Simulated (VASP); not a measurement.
# B2C3 (P-3m1) in VASP: further runs

B2C3 is run at these levels: PBE; tasks: single point.

Program: VASP 6.6.1. These are calculated values, not measurements. Logs are shortened: lines on timing, memory, paths and dates and some standing lists are left out, and cuts for length are marked.

## 1. The cell of the first run

The structure is trigonal, space group P-3m1 (No. 164). The conventional cell has a = 3.580 Å, b = 3.580 Å, c = 4.343 Å, α = 90.00°, β = 90.00°, γ = 120.00°. B (site symmetry 3m) has 8 C at 2.16 to 2.27 Å and 3 B at 2.41 Å within 2.9 Å. Within 2.9 Å of C (site symmetry 3m) lie 5 B at 2.16 to 2.27 Å and 6 C at 2.40 to 2.59 Å. Within 2.9 Å of C (site symmetry -3m) lie 6 B at 2.16 Å and 6 C at 2.59 Å.

The cell was built from a structure type or drawn by symmetry, and may not be a known phase.

## 2. Single point, PBE, collinear spin

Contents of INCAR:

```
PREC = Accurate ; ENCUT = 520
EDIFF = 1E-6 ; ISMEAR = 0
SIGMA = 0.1 ; LREAL = F
LASPH = T ; NELM = 150
ALGO = Normal ; ISIF = 2
LWAVE = F ; LCHARG = F
ISPIN = 2 ; MAGMOM = 0 0 1 1 1
LORBIT = 11 ; GGA = PE
NBANDS = 21
```

Contents of KPOINTS:

```
regular mesh
0
Gamma
  6 6 4
```

Contents of POSCAR:

```
B2C3
1.0
    3.5803972900      0.0000000000      0.0000000000
   -1.7901986500      3.1007150100      0.0000000000
    0.0000000000      0.0000000000      4.3427203300
B C
2 3
Direct
    0.6666666700      0.3333333300      0.8575603400
    0.3333333300      0.6666666700      0.1424396600
    0.6666666700      0.3333333300      0.3600405200
    0.3333333300      0.6666666700      0.6399594800
    0.0000000000      0.0000000000      0.0000000000
```

Potentials or basis: VASP PAW PBE potentials, release 64 (B, C).

Run with:

```bash
cat potpaw_PBE.64/B/POTCAR potpaw_PBE.64/C/POTCAR > POTCAR
mpirun -np 1 vasp_std > vasp.out
```

OUTCAR:

```text
PREC = Accurate
   ENCUT = 520
   EDIFF = 1E-6
   ISMEAR = 0
   LREAL = F
   LASPH = T
   NELM = 150
   ISIF = 2
   ISPIN = 2
   LORBIT = 11
   GGA = PE

 ion  position               nearest neighbor table
   1  0.667  0.333  0.858-
   2  0.333  0.667  0.142-
   3  0.667  0.333  0.360-
   4  0.333  0.667  0.640-
   5  0.000  0.000  0.000-

  LATTYP: Found a hexagonal cell.
 ALAT       =     3.5803972900
 C/A-ratio  =     1.2129157684

  Lattice vectors:

 A1 = (   3.5803972900,   0.0000000000,   0.0000000000)
 A2 = (  -1.7901986500,   3.1007150100,   0.0000000000)
 A3 = (   0.0000000000,   0.0000000000,   4.3427203300)

Analysis of symmetry for initial positions (statically):
=====================================================================
 Subroutine PRICEL returns:
 Original cell was already a primitive cell.

 Routine SETGRP: Setting up the symmetry group for a
 hexagonal supercell.

 Subroutine GETGRP returns: Found 12 space group operations
 (whereof 12 operations were pure point group operations)
 out of a pool of 24 trial point group operations.

The static configuration has the point symmetry D_3d.

Analysis of symmetry for dynamics (positions and initial velocities):
=====================================================================
 Subroutine PRICEL returns:
 Original cell was already a primitive cell.

 Routine SETGRP: Setting up the symmetry group for a
 hexagonal supercell.

 Subroutine GETGRP returns: Found 12 space group operations
 (whereof 12 operations were pure point group operations)
 out of a pool of 24 trial point group operations.

The dynamic configuration has the point symmetry D_3d.

Analysis of structural, dynamic, and magnetic symmetry:
=====================================================================
 Subroutine PRICEL returns:
 Original cell was already a primitive cell.

 Routine SETGRP: Setting up the symmetry group for a
 hexagonal supercell.

 Subroutine GETGRP returns: Found 12 space group operations
 (whereof 12 operations were pure point group operations)
 out of a pool of 24 trial point group operations.

The overall configuration has the point symmetry D_3d.

 Subroutine INISYM returns: Found 12 space group operations
 (whereof 12 operations are pure point group operations),
 and found     1 'primitive' translations

----------------------------------------------------------------------------------------

                                     Primitive cell

  volume of cell :      48.2120

  direct lattice vectors                    reciprocal lattice vectors
     3.580397290  0.000000000  0.000000000     0.279298614  0.161253130  0.000000000
    -1.790198650  3.100715010  0.000000000     0.000000000  0.322506260  0.000000000
     0.000000000  0.000000000  4.342720330     0.000000000  0.000000000  0.230270412

  length of vectors
     3.580397290  3.580397294  4.342720330     0.322506260  0.322506260  0.230270412

  position of ions in fractional coordinates (direct lattice)
     0.666666670  0.333333330  0.857560340
     0.333333330  0.666666670  0.142439660
     0.666666670  0.333333330  0.360040520
     0.333333330  0.666666670  0.639959480
     0.000000000  0.000000000  0.000000000

  ion indices of the primitive-cell ions
   primitive index   ion index
                 1           1
                 2           2
                 3           3
                 4           4
                 5           5

----------------------------------------------------------------------------------------

 KPOINTS: regular mesh

Automatic generation of k-mesh.
 Grid dimensions read from file:
 generate k-points for:    6    6    4

 Generating k-lattice:

  Cartesian coordinates                     Fractional coordinates (reciprocal lattice)
     0.046549769  0.026875522  0.000000000     0.166666667 -0.000000000  0.000000000
     0.000000000  0.053751043  0.000000000     0.000000000  0.166666667  0.000000000
     0.000000000  0.000000000  0.057567603     0.000000000  0.000000000  0.250000000

  Length of vectors
     0.053751043  0.053751043  0.057567603

  Shift w.r.t. Gamma in fractional coordinates (k-lattice)
     0.000000000  0.000000000  0.000000000

 Subroutine IBZKPT returns following result:
 ===========================================

 Found     24 irreducible k-points:

 Following reciprocal coordinates:
            Coordinates               Weight
  0.000000  0.000000  0.000000      1.000000
  0.166667 -0.000000  0.000000      6.000000
  0.333333 -0.000000  0.000000      6.000000
  0.500000  0.000000  0.000000      3.000000
  0.166667  0.166667  0.000000      6.000000
  0.333333  0.166667  0.000000     12.000000
[... 16 lines left out ...]
  0.333333  0.166667  0.500000     12.000000
  0.333333  0.333333  0.500000      2.000000
   k-points           NKPTS =     24   k-points in BZ     NKDIM =     24   number of bands    NBANDS=     21
   number of dos      NEDOS =    301   number of ions     NIONS =      5
   total plane-waves  NPLWV =  25088
   dimension x,y,z NGX =    28 NGY =   28 NGZ =   32
   dimension x,y,z NGXF=    56 NGYF=   56 NGZF=   64
   ions per type =               2   3
   NGX,Y,Z   is equivalent  to a cutoff of  13.00, 13.00, 12.25 a.u.
   NGXF,Y,Z  is equivalent  to a cutoff of  26.00, 26.00, 24.50 a.u.
 SYSTEM =  unknown system
   PREC   = accura    normal or accurate (medium, high low for compatibility)
   ISTART =      0    job   : 0-new  1-cont  2-samecut
   ICHARG =      2    charge: 1-file 2-atom 10-const
   ISPIN  =      2    spin polarized calculation?
   LNONCOLLINEAR =      F non collinear calculations
   LSORBIT =      F    spin-orbit coupling
   LASPH  =      T    aspherical Exc in radial PAW
   ENCUT  =  520.0 eV  38.22 Ry    6.18 a.u.   6.66  6.66  8.07*2*pi/ulx,y,z
   NELM   =    150;   NELMIN=  2; NELMDL= -5     # of ELM steps
   EDIFF  = 0.1E-05   stopping-criterion for ELM
   LREAL  =      F    real-space projection
[... 7 lines left out ...]
   TEBEG  =    0.0;   TEEND  =   0.0 temperature during run
   PSTRESS=    0.0 pullay stress
   NELECT =      18.0000    total number of electrons
   NUPDOWN=      -1.0000    fix difference up-down
   EMIN   =  10.00;   EMAX   =-10.00  energy-range for DOS
   EFERMI =   0.00;   METHOD = LEGACY
   ISMEAR =     0;   SIGMA  =   0.10  broadening in eV -4-tet -1-fermi 0-gaus
   EFERMI_NEDOS =   21; number of points for ismear=-14 and -15
   IALGO  =     38    algorithm
   IMIX   =      4    mixing-type and parameters
     AMIX     =   0.40;   BMIX     =  1.00
     AMIX_MAG =   1.60;   BMIX_MAG =  1.00
  volume/ion in A,a.u.               =       9.64        65.07
  Fermi-wavevector in a.u.,A,eV,Ry     =   1.178820  2.227646 18.906869  1.389616
  Thomas-Fermi vector in A             =   2.315142
   LORBIT       =     11    0 simple, 1 ext, 2 COOP (PROOUT), +10 PAW based schemes
   GGA     = PE    functional components
   LHFCALC =     F    Hartree Fock is set to
   AEXX    =    0.0000 exact exchange contribution
   IVDW    =     0    specifies the selected vdW correction
   LEPSILON=     F    determine dielectric tensor
   LRPA    =     F    only Hartree local field effects (RPA)
 spin polarized calculation
 Gauss-broadening in eV      SIGMA  =   0.10
  energy-cutoff  :      520.00
  volume of cell :       48.21
 maximum number of plane-waves:      1325
 NGX is ok and might be reduce to    28
   NGX = 13   NGY = 13   NGZ = 17

 number of electron      17.9999999 magnetization       0.0000233

 number of electron      17.9999999 magnetization      -0.0001729

 Free energy of the ion-electron system (eV)
  ---------------------------------------------------
  ext. energy  EPLUGINS =         0.00000000
  ---------------------------------------------------
  free energy    TOTEN  =       -24.38785437 eV

  energy without entropy =      -24.37028948  energy(sigma->0) =      -24.37907192

 E-fermi :   4.6296     XC(G=0): -11.0214

 val. band max:        4.6291105486   @ k =   0.0000   0.1667   0.2500
 cond. band min:       4.6480244286   @ k =   0.1667  -0.0000   0.0000
 fundamental gap:      0.0189138800
 Fermi energy:         4.6296380302

 spin component 1

 k-point     1 :       0.0000    0.0000    0.0000
  band No.  band energies     occupation
      1     -10.7804      1.00000
      2      -4.9905      1.00000
      3      -4.2195      1.00000
      4       0.9159      1.00000
      5       1.4750      1.00000
      6       1.4750      1.00000
[... 13 lines left out ...]
     20      14.4838      0.00000
     21      16.7815      0.00000
[... 529 lines left out ...]
 k-point    24 :       0.3333    0.3333    0.5000
  band No.  band energies     occupation
      1      -6.1972      1.00000
      2      -6.0979      1.00000
      3      -6.0979      1.00000
      4      -4.2451      1.00000
      5      -4.2451      1.00000
      6      -0.7520      1.00000
[... 13 lines left out ...]
     20      12.5758      0.00000
     21      16.8939      0.00000
 Fermi energy:         4.6296380302

 spin component 2

 k-point     1 :       0.0000    0.0000    0.0000
  band No.  band energies     occupation
      1     -10.7805      1.00000
      2      -4.9906      1.00000
      3      -4.2195      1.00000
      4       0.9159      1.00000
      5       1.4750      1.00000
      6       1.4750      1.00000
[... 13 lines left out ...]
     20      14.4838      0.00000
     21      16.7812      0.00000
[... 529 lines left out ...]
 k-point    24 :       0.3333    0.3333    0.5000
  band No.  band energies     occupation
      1      -6.1974      1.00000
      2      -6.0979      1.00000
      3      -6.0979      1.00000
      4      -4.2451      1.00000
      5      -4.2451      1.00000
      6      -0.7521      1.00000
[... 13 lines left out ...]
     20      12.5757      0.00000
     21      16.8936      0.00000

------------------------ aborting loop because EDIFF is reached ----------------------------------------

  FORCE on cell =-STRESS in cart. coord.  units (eV):
  Direction    XX          YY          ZZ          XY          YZ          ZX
  --------------------------------------------------------------------------------------
  -------------------------------------------------------------------------------------
  Total      -10.3310878    -10.3310878    -10.6772659      0.0000000      0.0000000      0.0000000
  in kB     -343.3220540   -343.3220543   -354.8262229      0.0000006      0.0000000      0.0000000
  external PRESSURE =    -347.1567771 kB  Pullay stress =       0.0000000 kB

 VOLUME and BASIS-vectors are now :
 -----------------------------------------------------------------------------
  energy-cutoff  :      520.00
  volume of cell :       48.21
      direct lattice vectors                 reciprocal lattice vectors
     3.580397290  0.000000000  0.000000000     0.279298614  0.161253130  0.000000000
    -1.790198650  3.100715010  0.000000000     0.000000000  0.322506260  0.000000000
     0.000000000  0.000000000  4.342720330     0.000000000  0.000000000  0.230270412

 POSITION                                       TOTAL-FORCE (eV/Angst)
 -----------------------------------------------------------------------------------
      1.79020      1.03357      3.72414        -0.000000     -0.000000     -0.959333
     -0.00000      2.06714      0.61858        -0.000000      0.000000      0.959333
      1.79020      1.03357      1.56356         0.000000     -0.000000      0.161133
     -0.00000      2.06714      2.77917         0.000000      0.000000     -0.161133
      0.00000      0.00000      0.00000        -0.000000      0.000000     -0.000000
 -----------------------------------------------------------------------------------
    total drift:                                0.000000     -0.000000      0.000000

  FREE ENERGIE OF THE ION-ELECTRON SYSTEM (eV)
  ---------------------------------------------------
  free  energy   TOTEN  =       -24.3878543714 eV

  energy  without entropy=      -24.3702894775  energy(sigma->0) =      -24.37907192

 total charge

# of ion       s       p       d       tot
------------------------------------------
    1        0.659   0.709   0.000   1.369
    2        0.659   0.709   0.000   1.369
    3        1.035   1.012   0.000   2.047
    4        1.035   1.012   0.000   2.047
    5        0.993   1.106   0.000   2.099
--------------------------------------------------
tot          4.382   4.549   0.000   8.931

 magnetization (x)

# of ion       s       p       d       tot
------------------------------------------
    1       -0.000  -0.000   0.000  -0.000
    2       -0.000  -0.000   0.000  -0.000
    3       -0.000   0.000   0.000  -0.000
    4       -0.000   0.000   0.000  -0.000
    5       -0.000  -0.000   0.000  -0.000
--------------------------------------------------
tot         -0.000  -0.000   0.000  -0.000
```

Run time: 28 s. Hardware: 1 thread of Intel Xeon 6975P-C (Granite Rapids), shared host; peak memory 0.19 GiB.

What came out:

* Free energy: -24.3879 eV
* Pressure: -34.7 GPa
* Largest force: 0.959 eV/Å
* Band gap on the k mesh: zero (filled and empty bands overlap)
* Net moment: 0.00 μB per cell
* Valence electrons inside the program's atomic spheres: B 1.37; C 2.05, 2.10 (each value once)

Forces on the atoms (eV/Å):
```
B    0.000  0.000 -0.959
B    0.000  0.000  0.959
C    0.000  0.000  0.161
C    0.000  0.000 -0.161
C    0.000  0.000  0.000
```

Stress tensor (GPa, compression positive):
```
-34.33   0.00   0.00
  0.00 -34.33   0.00
  0.00   0.00 -35.48
```

Levels at points of the mesh, in eV from the Fermi level:
Spin up:
```
           k point  band 5  band 6  band 7  band 8  band 9  band 10  band 11  band 12  band 13  band 14
(0.00, 0.00, 0.00)   -3.15   -3.15   -2.60   -2.60   -2.57     0.63     1.24     1.24     1.99     2.72
(0.50, 0.00, 0.00)   -5.95   -5.51   -4.69   -1.98   -0.06     0.03     0.67     0.82     3.98     5.03
(0.00, 0.00, 0.50)   -2.39   -2.39   -2.09   -1.78   -1.78    -1.42    -1.42    -1.16     1.12     2.43
(0.50, 0.00, 0.50)   -5.13   -4.68   -3.05   -2.53    0.30     1.49     2.56     2.90     3.12     3.70
```
Spin down:
| k point | band 5 | band 6 | band 7 | band 8 | band 9 | band 10 | band 11 | band 12 | band 13 | band 14 |
| --- | --- | --- | --- | --- | --- | --- | --- | --- | --- | --- |
| (0.00, 0.00, 0.00) | -3.15 | -3.15 | -2.60 | -2.60 | -2.57 | 0.63 | 1.24 | 1.24 | 1.99 | 2.72 |
| (0.50, 0.00, 0.00) | -5.95 | -5.51 | -4.69 | -1.98 | -0.06 | 0.03 | 0.67 | 0.82 | 3.98 | 5.03 |
| (0.00, 0.00, 0.50) | -2.39 | -2.39 | -2.09 | -1.78 | -1.78 | -1.42 | -1.42 | -1.16 | 1.12 | 2.43 |
| (0.50, 0.00, 0.50) | -5.13 | -4.68 | -3.05 | -2.53 | 0.30 | 1.49 | 2.56 | 2.90 | 3.12 | 3.70 |

Caveat: the k points lie up to 0.36 Å⁻¹ apart, too coarse for converged energies and pressures of a metal.

## 3. Single point, PBE

Contents of INCAR:

```
  ALGO = Normal
  EDIFF = 1E-7
  ENCUT = 520
  GGA = PE
  ISIF = 2
  ISMEAR = 0
  LASPH = T
  LCHARG = F
  LREAL = F
  LWAVE = F
  NBANDS = 29
  NELM = 100
  PREC = Accurate
  SIGMA = 0.2
```

Contents of KPOINTS:

```
k-points
0
Gamma
  12 12 2
```

Contents of POSCAR:

```
B2C3
1.0
    2.6028908429      0.0000000000      0.0000000000
   -1.3014454214      2.2541695932      0.0000000000
    0.0000000000      0.0000000000     10.4608518112
B C
4 6
Direct
    0.6666666667      0.3333333333      0.4262603843
    0.6666666667      0.3333333333      0.9262603843
    0.3333333333      0.6666666667      0.0737396157
    0.3333333333      0.6666666667      0.5737396157
    0.6666666667      0.3333333333      0.2744451295
    0.6666666667      0.3333333333      0.7744451295
    0.3333333333      0.6666666667      0.2255548705
    0.3333333333      0.6666666667      0.7255548705
    0.0000000000      0.0000000000      0.5000000000
    0.0000000000      0.0000000000      0.0000000000
```

Potentials or basis: VASP PAW PBE potentials, release 64 (B, C).

Run with:

```bash
cat potpaw_PBE.64/B/POTCAR potpaw_PBE.64/C/POTCAR > POTCAR
mpirun -np 1 vasp_std > vasp.out
```

Wall time 46 s (1 thread of Intel Xeon 6975P-C (Granite Rapids), shared host); peak memory 0.18 GiB.

The run converged. Its results:

| Item | Value |
| --- | --- |
| Free energy | -78.5167 eV |
| Pressure | 0.2 GPa |
| Largest force | 0.011 eV/Å |

Forces in eV/Å, atoms in the order of the input:
```
B    0.000  0.000  0.011
B    0.000  0.000  0.011
B    0.000  0.000 -0.011
B    0.000  0.000 -0.011
C    0.000  0.000 -0.011
C    0.000  0.000 -0.011
C    0.000  0.000  0.011
C    0.000  0.000  0.011
C    0.000  0.000  0.000
C    0.000  0.000  0.000
```

Levels at points of the mesh, in eV from the Fermi level:
| k point | band 14 | band 15 | band 16 | band 17 | band 18 | band 19 | band 20 | band 21 | band 22 | band 23 |
| --- | --- | --- | --- | --- | --- | --- | --- | --- | --- | --- |
| (0.00, 0.00, 0.00) | -2.68 | -2.68 | -2.16 | -2.16 | 0.01 | 1.66 | 1.66 | 2.62 | 2.62 | 5.13 |
| (0.50, 0.00, 0.00) | -6.14 | -5.84 | -5.46 | -5.09 | -3.24 | 0.14 | 1.88 | 2.33 | 2.99 | 3.13 |
| (0.00, 0.00, 0.50) | -2.38 | -2.38 | -2.38 | -1.38 | -1.38 | 2.09 | 2.09 | 2.09 | 2.09 | 5.69 |
| (0.50, 0.00, 0.50) | -6.92 | -5.41 | -5.41 | -4.02 | -4.02 | 1.17 | 1.17 | 2.35 | 2.35 | 3.66 |

[end of part 1 of 2]
